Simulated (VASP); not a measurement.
Input of a VASP 6.6.1 run:

The input INCAR:

```
PREC = Accurate
ENCUT = 520
EDIFF = 1E-6
ISMEAR = 1
SIGMA = 0.1
LREAL = F
LASPH = T
NELM = 120
ALGO = Normal
ISIF = 2
LWAVE = F
LCHARG = F
GGA = PE
IVDW = 12
NBANDS = 106
GGA_COMPAT = F
NELMDL = -8
```

Contents of KPOINTS:

```
regular mesh
0
Gamma
  2 2 1
```

File POSCAR:

```
Cu16Cl
1.0
    5.1053109602      0.0000000000      0.0000000000
    0.0000000000      5.1053109602      0.0000000000
    0.0000000000      0.0000000000     21.9150000000
Cu Cl
16 1
Direct
    0.2500000000      0.2500000000      0.1140771200
    0.7500000000      0.2500000000      0.1140771200
    0.2500000000      0.7500000000      0.1140771200
    0.7500000000      0.7500000000      0.1140771200
    0.0000000000      0.0000000000      0.1964407900
    0.5000000000      0.0000000000      0.1964407900
    0.0000000000      0.5000000000      0.1964407900
    0.5000000000      0.5000000000      0.1964407900
    0.2499437100      0.2485501500      0.2772631900
    0.7500410100      0.2447023900      0.2783046900
    0.2500324600      0.7514622400      0.2772313800
    0.7499468200      0.7552502000      0.2782488000
   -0.0058664100      0.0004135700      0.3604433800
    0.5058798400     -0.0003139000      0.3604387200
   -0.0019669800      0.5004064300      0.3551086500
    0.5020113600      0.4996384400      0.3551147200
    0.2494984500     -0.0038551300      0.4451327800
```

Potentials or basis: VASP PAW PBE potentials, release 64 (Cu, Cl).

Run with:

```bash
$ cat potpaw_PBE.64/Cu/POTCAR potpaw_PBE.64/Cl/POTCAR > POTCAR
$ mpirun -np 1 vasp_std > vasp.out
```

(1) Predict the dispersion energy per atom.

(2) Predict the band gap on the k mesh.

(3) Estimate the largest force.

## Answers

(1) -0.405 eV.

(2) zero (an odd number of electrons rules out a gap without spin polarisation).

(3) 0.373 eV/Å.

Caveat: the k points lie up to 0.62 Å⁻¹ apart, too coarse for converged energies and pressures of a metal; there is no dipole correction, which matters where the two faces differ.

Cost: the PBE+D3(BJ) single point behind this (17 atoms in its input) needed 15 min (wall time) on one MPI rank of AMD EPYC 9755. The host was shared with other jobs, which can slow a run.
